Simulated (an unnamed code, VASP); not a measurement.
**Two plane-wave programs on MnSi**

```
Mn Si
1.0
     3.36898    0.00000    0.00000
     0.00000    3.36898    0.00000
     0.00000    0.00000    4.25700
Mn Si
2 2
Direct
  0.00000 0.50000 0.23510
  0.50000 0.00000 0.76490
  0.00000 0.00000 0.00000
  0.50000 0.50000 0.00000
```

Alike in both runs: task relaxation of cell and atoms; functional PBE; k mesh 6 × 6 × 4; occupations gaussian, width 0.1 eV; collinear spin.

|  | VASP | unnamed code |
| --- | --- | --- |
| version | VASP 6.6.1 | unnamed code |
| potentials or method | VASP PAW PBE potentials, release 64 (Mn_pv, Si) | scalar-relativistic, plane waves, PAW |
| plane-wave cutoff (eV) | 600 | 420 |
| valence electrons in the cell | 34 | 38 |

The unnamed code gave:

| Property | Result |
| --- | --- |
| gap on the k mesh at the Fermi level, each at its own relaxed structure (eV) | none |
| net moment per atom (μB) | 0.76 |
| size of the moment on the site where the two differ most (μB) | 1.50 |
| relaxed volume (Å³/atom) | 11.46 |
| relaxed length of the cell vector where the two differ most in proportion (Å) | 3.231 |

Task: Which values does VASP return?

Result: gap on the k mesh at the Fermi level, each at its own relaxed structure (eV): none; net moment per atom (μB): 0.00; size of the moment on the site where the two differ most (μB): 0.00; relaxed volume (Å³/atom): 10.91; relaxed length of the cell vector where the two differ most in proportion (Å): 2.767.

The net moments are unlike, so the other rows may belong to different states. Site moments also hang on the region over which each program counts them. A gap of «none» marks a metal or a gap that the smearing closes. VASP's potentials hold 34 valence electrons a cell and the unnamed code's 38, so a difference there can come from the potentials and not from the codes.

The k mesh is coarse, so the values compare programs but aren't converged.

Cost of the runs:

- unnamed code: 52 s of wall time on 1 thread of an Intel Xeon 6975P-C (Granite Rapids), started by `dft run input.yaml --threads 1 --pin off --max-ram 2560MiB --backend cpu --events-out ev --progress --plain --runs-dir out`.

Each time is that of a single run on a host shared with other jobs, which can slow it. The unnamed code's time covers its whole relaxation, of 16 steps. The unnamed code was a development build. These times show the scale of the cost.
